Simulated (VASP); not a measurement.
# WSe2 in VASP: single point with PBEsol+D4

Aim: the single point of WSe2 with PBEsol+D4.

Program: VASP 6.6.1. These are calculated values, not measurements. Logs are shortened: lines on timing, memory, paths and dates and some standing lists are left out, and cuts for length are marked.

## (1) The cell of the first run

The cell holds a slab with vacuum, 3 atoms: a = 3.261 Å, b = 3.261 Å, c = 26.160 Å, α = 90.00°, β = 90.00°, γ = 120.00°.

## (2) Single point, PBEsol+D4

Contents of INCAR:

```
SYSTEM = WSe2
ALGO = Normal
DIPOL = 0.5 0.5 0.359
EDIFF = 1E-6
ENCUT = 400
GGA = PS
GGA_COMPAT = .False.
IDIPOL = 3
ISIF = 2
ISMEAR = 0
IVDW = 13
LASPH = .True.
LCHARG = .True.
LDIPOL = .True.
LELF = .True.
LREAL = .False.
LVACPOTAV = .True.
LVHAR = .True.
LWAVE = .False.
NBANDS = 20
NELM = 120
NELMDL = -8
PREC = Accurate
SIGMA = 0.04
```

Contents of KPOINTS:

```
k-points
0
Gamma
  12 12 1
  0 0 0
```

Contents of POSCAR:

```
WSe2
1.0
    3.2612050528      0.0000000000      0.0000000000
   -1.6306025264      2.8242864226      0.0000000000
    0.0000000000      0.0000000000     26.1600000000
Se W
2 1
Direct
    0.6666666667      0.3333333333      0.2953209670
    0.6666666667      0.3333333333      0.4231829809
    0.3333333333      0.6666666667      0.3593031691
```

Potentials or basis: VASP PAW PBE potentials, release 64 (Se, W_sv).

Run with:

```console
$ cat potpaw_PBE.64/Se/POTCAR potpaw_PBE.64/W_sv/POTCAR > POTCAR
$ mpirun -np 1 vasp_std > vasp.out
```

OUTCAR:

```text
SYSTEM = WSe2
   EDIFF = 1E-6
   ENCUT = 400
   GGA = PS
   ISIF = 2
   ISMEAR = 0
   IVDW = 13
   LASPH = .True.
   LREAL = .False.
   NELM = 120
   NELMDL = -8
   PREC = Accurate

 ion  position               nearest neighbor table
   1  0.667  0.333  0.295-   3 2.52   3 2.52   3 2.52
   2  0.667  0.333  0.423-   3 2.52   3 2.52   3 2.52
   3  0.333  0.667  0.359-   2 2.52   2 2.52   2 2.52   1 2.52   1 2.52   1 2.52

  LATTYP: Found a hexagonal cell.
 ALAT       =     3.2612050528
 C/A-ratio  =     8.0215747175

  Lattice vectors:

 A1 = (   3.2612050528,   0.0000000000,   0.0000000000)
 A2 = (  -1.6306025264,   2.8242864226,   0.0000000000)
 A3 = (   0.0000000000,   0.0000000000,  26.1600000000)

Analysis of symmetry for initial positions (statically):
=====================================================================
 Subroutine PRICEL returns:
 Original cell was already a primitive cell.

 Routine SETGRP: Setting up the symmetry group for a
 hexagonal supercell.

 Subroutine GETGRP returns: Found  6 space group operations
 (whereof  6 operations were pure point group operations)
 out of a pool of 24 trial point group operations.

The static configuration has the point symmetry C_3v.

Analysis of symmetry for dynamics (positions and initial velocities):
=====================================================================
 Subroutine PRICEL returns:
 Original cell was already a primitive cell.

 Routine SETGRP: Setting up the symmetry group for a
 hexagonal supercell.

 Subroutine GETGRP returns: Found  6 space group operations
 (whereof  6 operations were pure point group operations)
 out of a pool of 24 trial point group operations.

The dynamic configuration has the point symmetry C_3v.

 Subroutine INISYM returns: Found  6 space group operations
 (whereof  6 operations are pure point group operations),
 and found     1 'primitive' translations

----------------------------------------------------------------------------------------

                                     Primitive cell

  volume of cell :     240.9487

  direct lattice vectors                    reciprocal lattice vectors
     3.261205053  0.000000000  0.000000000     0.306635119  0.177035869  0.000000000
    -1.630602526  2.824286423  0.000000000     0.000000000  0.354071737  0.000000000
     0.000000000  0.000000000 26.160000000     0.000000000  0.000000000  0.038226300

  length of vectors
     3.261205053  3.261205053 26.160000000     0.354071737  0.354071737  0.038226300

  position of ions in fractional coordinates (direct lattice)
     0.666666667  0.333333333  0.295320967
     0.666666667  0.333333333  0.423182981
     0.333333333  0.666666667  0.359303169

  ion indices of the primitive-cell ions
   primitive index   ion index
                 1           1
                 2           2
                 3           3

----------------------------------------------------------------------------------------

 KPOINTS: k-points

Automatic generation of k-mesh.
 Grid dimensions read from file:
 generate k-points for:   12   12    1

 Generating k-lattice:

  Cartesian coordinates                     Fractional coordinates (reciprocal lattice)
     0.025552927  0.014752989  0.000000000     0.083333333 -0.000000000  0.000000000
     0.000000000  0.029505978  0.000000000     0.000000000  0.083333333  0.000000000
     0.000000000  0.000000000  0.038226300     0.000000000  0.000000000  1.000000000

  Length of vectors
     0.029505978  0.029505978  0.038226300

  Shift w.r.t. Gamma in fractional coordinates (k-lattice)
     0.000000000  0.000000000  0.000000000

 Subroutine IBZKPT returns following result:
 ===========================================

 Found     19 irreducible k-points:

 Following reciprocal coordinates:
            Coordinates               Weight
  0.000000  0.000000  0.000000      1.000000
  0.083333  0.000000  0.000000      6.000000
  0.166667 -0.000000  0.000000      6.000000
  0.250000  0.000000  0.000000      6.000000
  0.333333  0.000000  0.000000      6.000000
  0.416667  0.000000  0.000000      6.000000
[... 11 lines left out ...]
  0.333333  0.250000  0.000000     12.000000
  0.333333  0.333333  0.000000      2.000000
   k-points           NKPTS =     19   k-points in BZ     NKDIM =     19   number of bands    NBANDS=     20
   number of dos      NEDOS =    301   number of ions     NIONS =      3
   total plane-waves  NPLWV = 103680
   dimension x,y,z NGX =    24 NGY =   24 NGZ =  180
   dimension x,y,z NGXF=    48 NGYF=   48 NGZF=  360
   ions per type =               2   1
   NGX,Y,Z   is equivalent  to a cutoff of  12.23, 12.23, 11.44 a.u.
   NGXF,Y,Z  is equivalent  to a cutoff of  24.47, 24.47, 22.88 a.u.
 SYSTEM =  WSe2
   PREC   = accura    normal or accurate (medium, high low for compatibility)
   ISTART =      0    job   : 0-new  1-cont  2-samecut
   ICHARG =      2    charge: 1-file 2-atom 10-const
   ISPIN  =      1    spin polarized calculation?
   LNONCOLLINEAR =      F non collinear calculations
   LSORBIT =      F    spin-orbit coupling
   LASPH  =      T    aspherical Exc in radial PAW
   ENCUT  =  400.0 eV  29.40 Ry    5.42 a.u.   5.32  5.32 42.66*2*pi/ulx,y,z
   NELM   =    120;   NELMIN=  2; NELMDL= -8     # of ELM steps
   EDIFF  = 0.1E-05   stopping-criterion for ELM
   LREAL  =      F    real-space projection
   EDIFFG = 0.1E-04   stopping-criterion for IOM
   NSW    =      0    number of steps for IOM
   IBRION =     -1    ionic relax: 0-MD 1-quasi-New 2-CG
   NFREE  =      0    steps in history (QN), initial steepest desc. (CG)
   ISIF   =      2    stress and relaxation
   ISYM   =      2    0-nonsym 1-usesym 2-fastsym
   POTIM  = 0.5000    time-step for ionic-motion
   TEBEG  =    0.0;   TEEND  =   0.0 temperature during run
   PSTRESS=    0.0 pullay stress
   NELECT =      26.0000    total number of electrons
   NUPDOWN=      -1.0000    fix difference up-down
   EMIN   =  10.00;   EMAX   =-10.00  energy-range for DOS
   EFERMI =   0.00;   METHOD = LEGACY
   ISMEAR =     0;   SIGMA  =   0.04  broadening in eV -4-tet -1-fermi 0-gaus
   EFERMI_NEDOS =   21; number of points for ismear=-14 and -15
   IALGO  =     38    algorithm
   IMIX   =      4    mixing-type and parameters
     AMIX     =   0.40;   BMIX     =  1.00
     AMIX_MAG =   1.60;   BMIX_MAG =  1.00
  volume/ion in A,a.u.               =      80.32       542.00
  Fermi-wavevector in a.u.,A,eV,Ry     =   0.779395  1.472843  8.264954  0.607457
  Thomas-Fermi vector in A             =   1.882490
   LORBIT       =      0    0 simple, 1 ext, 2 COOP (PROOUT), +10 PAW based schemes
   GGA     = PS    functional components
   LHFCALC =     F    Hartree Fock is set to
   AEXX    =    0.0000 exact exchange contribution
   IVDW    =    13    specifies the selected vdW correction
   LEPSILON=     F    determine dielectric tensor
   LRPA    =     F    only Hartree local field effects (RPA)
 non-spin polarized calculation
 Gauss-broadening in eV      SIGMA  =   0.04
  energy-cutoff  :      400.00
  volume of cell :      240.95
 maximum number of plane-waves:      4407
 NGX is ok and might be reduce to    24
   NGX = 11   NGY = 11   NGZ = 85

 dipolmoment           0.000000      0.000000     -0.000000 electrons x Angstroem

 number of electron      25.9999998 magnetization

 dipolmoment           0.000000      0.000000      0.000128 electrons x Angstroem

 Free energy of the ion-electron system (eV)
  ---------------------------------------------------
  ext. energy  EPLUGINS =         0.00000000
  ---------------------------------------------------
  free energy    TOTEN  =       -23.23225088 eV

  energy without entropy =      -23.23225088  energy(sigma->0) =      -23.23225088

 E-fermi :  -2.1677     XC(G=0):  -3.1124

 val. band max:       -2.3706981804   @ k =   0.3333   0.3333   0.0000
 cond. band min:      -0.6838563637   @ k =   0.1667   0.1667   0.0000
 fundamental gap:      1.6868418167
 Fermi energy:        -2.1677209276

 k-point     1 :       0.0000    0.0000    0.0000
  band No.  band energies     occupation
      1     -76.3002      2.00000
      2     -40.5735      2.00000
      3     -40.4142      2.00000
      4     -40.4142      2.00000
      5     -17.3096      2.00000
      6     -15.9995      2.00000
[... 12 lines left out ...]
     19       2.4650      0.00000
     20       2.8043      0.00000

 k-point     2 :       0.0833    0.0000    0.0000
  band No.  band energies     occupation
      1     -76.2994      2.00000
      2     -40.5701      2.00000
      3     -40.4319      2.00000
      4     -40.4183      2.00000
      5     -17.1999      2.00000
      6     -15.9446      2.00000
[... 12 lines left out ...]
     19       2.6059      0.00000
     20       2.9942      0.00000

 k-point     3 :       0.1667   -0.0000    0.0000
  band No.  band energies     occupation
      1     -76.2972      2.00000
      2     -40.5609      2.00000
      3     -40.4797      2.00000
      4     -40.4295      2.00000
      5     -16.8851      2.00000
      6     -15.7872      2.00000
[... 12 lines left out ...]
     19       3.0046      0.00000
     20       3.4154      0.00000

 k-point     4 :       0.2500    0.0000    0.0000
  band No.  band energies     occupation
      1     -76.2942      2.00000
      2     -40.5482      2.00000
      3     -40.5445      2.00000
      4     -40.4448      2.00000
      5     -16.4100      2.00000
      6     -15.5521      2.00000
[... 12 lines left out ...]
     19       3.6236      0.00000
     20       4.0362      0.00000

 k-point     5 :       0.3333    0.0000    0.0000
  band No.  band energies     occupation
      1     -76.2913      2.00000
      2     -40.6084      2.00000
      3     -40.5355      2.00000
      4     -40.4600      2.00000
      5     -15.8606      2.00000
      6     -15.2874      2.00000
[... 12 lines left out ...]
     19       4.3273      0.00000
     20       4.3334      0.00000

 k-point     6 :       0.4167    0.0000    0.0000
  band No.  band energies     occupation
      1     -76.2891      2.00000
      2     -40.6548      2.00000
      3     -40.5262      2.00000
      4     -40.4711      2.00000
      5     -15.3850      2.00000
      6     -15.0688      2.00000
[... 12 lines left out ...]
     19       4.5691      0.00000
     20       4.6343      0.00000

 k-point     7 :       0.5000    0.0000    0.0000
  band No.  band energies     occupation
      1     -76.2883      2.00000
      2     -40.6717      2.00000
      3     -40.5228      2.00000
      4     -40.4752      2.00000
      5     -15.1878      2.00000
      6     -14.9822      2.00000
[... 12 lines left out ...]
     19       4.7180      0.00000
     20       4.8123      0.00000
[... 162 lines left out ...]
 k-point    15 :       0.3333    0.1667    0.0000
  band No.  band energies     occupation
      1     -76.2883      2.00000
      2     -40.6395      2.00000
      3     -40.5228      2.00000
      4     -40.5083      2.00000
      5     -15.2210      2.00000
      6     -14.9762      2.00000
[... 12 lines left out ...]
     19       5.2603      0.00000
     20       5.5069      0.00000

 k-point    16 :       0.4167    0.1667    0.0000
  band No.  band energies     occupation
      1     -76.2876      2.00000
      2     -40.6507      2.00000
      3     -40.5198      2.00000
      4     -40.5154      2.00000
      5     -15.0476      2.00000
      6     -14.8964      2.00000
[... 12 lines left out ...]
     19       5.7003      0.00000
     20       6.0071      0.00000

 k-point    17 :       0.2500    0.2500    0.0000
  band No.  band energies     occupation
      1     -76.2883      2.00000
      2     -40.6243      2.00000
      3     -40.5239      2.00000
      4     -40.5228      2.00000
      5     -15.2318      2.00000
      6     -14.9742      2.00000
[... 12 lines left out ...]
     19       5.1165      0.00000
     20       5.5168      0.00000

 k-point    18 :       0.3333    0.2500    0.0000
  band No.  band energies     occupation
      1     -76.2872      2.00000
      2     -40.6274      2.00000
      3     -40.5497      2.00000
      4     -40.5182      2.00000
      5     -14.9662      2.00000
      6     -14.8446      2.00000
[... 12 lines left out ...]
     19       4.8181      0.00000
     20       6.1125      0.00000

 k-point    19 :       0.3333    0.3333    0.0000
  band No.  band energies     occupation
      1     -76.2868      2.00000
      2     -40.6073      2.00000
      3     -40.5806      2.00000
      4     -40.5165      2.00000
      5     -14.8704      2.00000
      6     -14.7934      2.00000
[... 12 lines left out ...]
     19       4.1898      0.00000
     20       6.3524      0.00000

------------------------ aborting loop because EDIFF is reached ----------------------------------------

  DFT-D4 for vdW energy calculation

  Edisp (eV):   -0.57957

  FORCE on cell =-STRESS in cart. coord.  units (eV):
  Direction    XX          YY          ZZ          XY          YZ          ZX
  --------------------------------------------------------------------------------------
  -------------------------------------------------------------------------------------
  Total      -0.15058    -0.15058     0.25697    -0.00000     0.00000     0.00000
  in kB      -1.00127    -1.00127     1.70872    -0.00000     0.00000     0.00000
  external pressure =       -0.10 kB  Pullay stress =        0.00 kB

 VOLUME and BASIS-vectors are now :
 -----------------------------------------------------------------------------
  energy-cutoff  :      400.00
  volume of cell :      240.95
      direct lattice vectors                 reciprocal lattice vectors
     3.261205053  0.000000000  0.000000000     0.306635119  0.177035869  0.000000000
    -1.630602526  2.824286423  0.000000000     0.000000000  0.354071737  0.000000000
     0.000000000  0.000000000 26.160000000     0.000000000  0.000000000  0.038226300

 POSITION                                       TOTAL-FORCE (eV/Angst)
 -----------------------------------------------------------------------------------
      1.63060      0.94143      7.72560         0.000000      0.000000     -0.062783
      1.63060      0.94143     11.07047         0.000000      0.000000      0.103483
     -0.00000      1.88286      9.39937        -0.000000     -0.000000     -0.040700
 -----------------------------------------------------------------------------------
    total drift:                                0.000000     -0.000000     -0.000505

  FREE ENERGIE OF THE ION-ELECTRON SYSTEM (eV)
  ---------------------------------------------------
  free  energy   TOTEN  =       -23.8118258021 eV

  energy  without entropy=      -23.8118258021  energy(sigma->0) =      -23.81182580

 vacuum level on the upper side and lower side of the slab         2.767         2.765
```

It took 1.8 min on 1 thread of Intel Xeon 8481C, shared host; peak memory 0.33 GiB.

Results:

* Free energy: -23.8118 eV
* Largest force: 0.103 eV/Å
* Band gap on the k mesh: 1.69 eV (least direct gap 1.72 eV)
* Dispersion energy per atom: -0.193 eV

Forces on the atoms (eV/Å):
```
Se   0.000  0.000 -0.063
Se   0.000  0.000  0.103
W    0.000  0.000 -0.041
```

Levels at points of the mesh, in eV from the valence-band top:
```
           k point  band 9  band 10  band 11  band 12  band 13  band 14  band 15  band 16  band 17  band 18
(0.00, 0.00, 0.00)   -2.34    -2.27    -1.16    -1.16    -0.43     3.09     3.09     3.29     3.29     4.42
(0.50, 0.00, 0.00)   -4.27    -3.01    -2.20    -1.03    -0.83     2.56     2.88     3.78     4.48     4.56
```

Caveat: the PAW data sets were made with another functional, which shifts forces and pressure a little; spin-orbit coupling is left out, which moves the levels of the heavy elements.
